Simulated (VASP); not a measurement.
Runs of VASP 6.6.1 on KF. The structure is that of space group R-3m (No. 166), or close to it. The cells are those of the table. 

| cell | gap on the mesh (eV) | pressure (GPa) |
| --- | --- | --- |
| a = 3.718 Å, angles 63.6°, 2 atoms | 5.95 | 0.4 |
| a = 3.943 Å, angles 56.5°, 2 atoms | (a) | -0.1 |
| a = 3.736 Å, angles 62.8°, 2 atoms | 5.97 | 0.4 |
| a = 3.899 Å, angles 57.2°, 2 atoms | 5.98 | 0.4 |
| a = 3.922 Å, angles 56.5°, 2 atoms | (b) | 0.4 |

Alike in all rows: task single point; level PBE; potentials or basis VASP PAW PBE potentials, release 64 (K_sv, F); no spin polarisation; k mesh 8 × 8 × 8; cutoff (eV) 520; smearing gaussian 0.05 eV.

**Question.** Estimate the missing entries.

**Answer.** (a) 5.88; (b) 5.96.

A k mesh can miss the band edges.

Timing: 5 timed runs behind this (PBE single point; inputs of 2 atoms) took 23 to 36 s of wall time each (median 30 s), on one MPI rank of Intel Xeon Platinum 8259CL (Skylake/Cascade Lake). The hosts were shared with other jobs.
